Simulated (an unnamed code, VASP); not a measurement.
## NiO: VASP beside the unnamed code

INCAR

```
ALGO     = Normal         # electronic algorithm
EDIFF    = 1E-6           # SCF threshold, eV
ENCUT    = 1340           # plane-wave cutoff, eV
GGA      = PE             # functional
GGA_COMPAT= F            
ISIF     = 2              # what is computed and relaxed
ISMEAR   = 0              # smearing method
ISPIN    = 2              # spin polarisation
LASPH    = T              # aspherical terms in the spheres
LCHARG   = F              # write CHGCAR
LDAU     = T              # DFT+U
LDAUJ    = 0 0          
LDAUL    = 2 -1           # shell
LDAUPRINT= 1            
LDAUTYPE = 2            
LDAUU    = 6.2 0          # U, eV
LMAXMIX  = 4              # l up to which the mixer works
LORBIT   = 11             # projections on sites
LREAL    = F              # projectors in reciprocal space
LWAVE    = F              # write WAVECAR
MAGMOM   = 1.91 0.21      # initial moments
NBANDS   = 23             # bands
NELM     = 200            # most SCF steps
PREC     = Accurate       # precision mode
SIGMA    = 0.02           # smearing width, eV
```

Contents of KPOINTS:

```
k-points
0
Gamma
  12 12 12
```

Contents of POSCAR:

```
NiO
1.0
    0.0000000000      2.1548651286      2.1548651286
    2.1548651286      0.0000000000      2.1548651286
    2.1548651286      2.1548651286      0.0000000000
Ni O
1 1
Direct
    0.0000000000      0.0000000000      0.0000000000
    0.5000000000      0.5000000000      0.5000000000
```

Input for the unnamed code:

```yaml
crystal:
  lattice:
    - [0.0, 2.1548651263, 2.1548651263]
    - [2.1548651263, 0.0, 2.1548651263]
    - [2.1548651263, 2.1548651263, 0.0]
  atoms:
    - { symbol: Ni, position: [0.0, 0.0, 0.0], spin: 1.91 }
    - { symbol: O, position: [0.5, 0.5, 0.5], spin: 0.21 }
basis:
  ecutwfc: 420
kpoints:
  mp_grid: { grid: [12, 12, 12] }
hamiltonian:
  xc: pbe
  hubbard: { sites: [{ species: Ni, l: d, u_eff: 6.2 }] }
scf:
  occupations: { method: gaussian, width: 0.02 }
output:
  forces: true
  stress: true
  eigenvalues: true
  populations: true
magnetization:
  spin_polarized: true
```

Alike in both runs: task single point; functional PBE; k mesh 12 × 12 × 12; occupations gaussian, width 0.02 eV; collinear spin; Hubbard terms Ni d U = 6.2 eV.

|  | VASP | unnamed code |
| --- | --- | --- |
| version | VASP 6.6.1 | unnamed code |
| potentials or method | VASP PAW PBE potentials, release 64 (Ni_sv_GW, O_h) | scalar-relativistic, plane waves, PAW |
| plane-wave cutoff (eV) | 1340 | 420 |
| valence electrons in the cell | 24 | 24 |

The unnamed code gave:

- gap on the k mesh at the Fermi level (eV): 1.79
- least direct gap on the mesh (eV): 2.81
- pressure (GPa): -5.0
- net moment per atom (μB): 1.00
- size of the moment on the site where the two differ most (μB): 0.19

What did VASP give for the same quantities?

gap on the k mesh at the Fermi level (eV): 1.86; least direct gap on the mesh (eV): 2.91; pressure (GPa): -6.6; net moment per atom (μB): 1.00; size of the moment on the site where the two differ most (μB): 0.13.

Site moments also hang on the region over which each program counts them. The programs project onto different local orbitals, so the same U acts differently, and such runs can settle in different states.

Cost of the runs:

- unnamed code: 11 s of wall time on 1 thread of an Arm Neoverse V2, started by `dft run input.yaml --threads 1 --pin off --max-ram 2560MiB --backend cpu --events-out ev --progress --plain --runs-dir out`.

Each time is that of a single run on a shared host, so it is rough. A time includes anything else that the run computed. The unnamed code was a development build. These times show the scale of the cost.
